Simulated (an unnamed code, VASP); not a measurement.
# Al2O3 in VASP and in the unnamed code

INCAR

```
PREC     = Accurate       # precision mode
ENCUT    = 600            # plane-wave cutoff, eV
EDIFF    = 1E-6           # SCF threshold, eV
ISMEAR   = 0              # smearing method
SIGMA    = 0.02           # smearing width, eV
LREAL    = False          # projectors in reciprocal space
LASPH    = True           # aspherical terms in the spheres
NELM     = 100            # most SCF steps
ALGO     = Normal         # electronic algorithm
ISIF     = 3              # what is computed and relaxed
LWAVE    = False          # write WAVECAR
LCHARG   = False          # write CHGCAR
GGA      = PE             # functional
IBRION   = 2              # ionic algorithm
NSW      = 70             # ionic steps
EDIFFG   = -0.02          # ionic threshold
```

The input KPOINTS:

```
Automatic mesh
0
Gamma
  8 6 4
```

The input POSCAR:

```
Al2O3
1.0
    3.0555526554     -0.0000024387      0.0000247245
   -0.0000029732      3.5404818185     -0.0000856097
    0.0000627194     -0.0001781268      9.0742242559
Al O
4 6
Direct
    0.2431221781      0.7621939027      0.8716222851
    1.2431476039      0.7622156579      0.3060125084
   -0.2568646399      0.5109064086      0.5888123481
    0.7431556698      0.2593974877      0.0888438213
    0.7431432672      0.7500918299      0.4082328475
    0.7431509110      0.7592264097      0.0888812225
    0.2431344870      0.2856684310      0.5888270675
   -0.2568718891      0.7500763418      0.7694091576
    0.2431306284      0.2584588049      0.9468847269
    0.2431517836      0.2584647259      0.2307740151
```

Input for the unnamed code:

```yaml
crystal:
  lattice:
    - [3.0555526554, -2.4387e-06, 2.47245e-05]
    - [-2.9732e-06, 3.5404818185, -8.56097e-05]
    - [6.27194e-05, -0.0001781268, 9.0742242559]
  atoms:
    - { symbol: Al, position: [0.2431221781, 0.7621939027, 0.8716222851] }
    - { symbol: Al, position: [1.2431476039, 0.7622156579, 0.3060125084] }
    - { symbol: Al, position: [-0.2568646399, 0.5109064086, 0.5888123481] }
    - { symbol: Al, position: [0.7431556698, 0.2593974877, 0.0888438213] }
    - { symbol: O, position: [0.7431432672, 0.7500918299, 0.4082328475] }
    - { symbol: O, position: [0.743150911, 0.7592264097, 0.0888812225] }
    - { symbol: O, position: [0.243134487, 0.285668431, 0.5888270675] }
    - { symbol: O, position: [-0.2568718891, 0.7500763418, 0.7694091576] }
    - { symbol: O, position: [0.2431306284, 0.2584588049, 0.9468847269] }
    - { symbol: O, position: [0.2431517836, 0.2584647259, 0.2307740151] }
basis:
  ecutwfc: 420
kpoints:
  mp_grid: { grid: [8, 6, 4] }
hamiltonian:
  xc: pbe
scf:
  occupations: { method: gaussian, width: 0.02 }
output:
  forces: true
  stress: true
  eigenvalues: true
relax:
  adjacent_minimum: "off"
  f_tol: 0.02
  max_steps: 50
  cell: { stress_tol: 0.1 }
```

Alike in both runs: task relaxation of cell and atoms; functional PBE; k mesh 8 × 6 × 4; occupations gaussian, width 0.02 eV; no spin polarisation.

```csv
,VASP,unnamed code
version,VASP 6.6.1,unnamed code
potentials or method,"VASP PAW PBE potentials, release 64 (Al, O), cutoff 600 eV","scalar-relativistic, plane waves, PAW"
valence electrons in the cell,48,48
```

```tsv
	VASP	unnamed code	unnamed code less VASP
gap on the k mesh at the Fermi level, each at its own relaxed structure (eV)	3.67	3.67	+0.003
relaxed volume (Å³/atom)	9.80	9.83	+0.027
relaxed length of the cell vector where the two differ most (Å)	9.076	9.093	+0.0176
```

Time and hardware:

- unnamed code: 61 s of wall time on 1 thread of an Intel Xeon 6975P-C (Granite Rapids), started by `dft run input.yaml --threads 1 --pin off --max-ram 2560MiB --backend cpu --events-out ev --progress --plain --runs-dir out`.

Each time is that of a single run on a shared host, so it is rough. The unnamed code's time covers its whole relaxation, of 4 steps. The unnamed code was a development build.
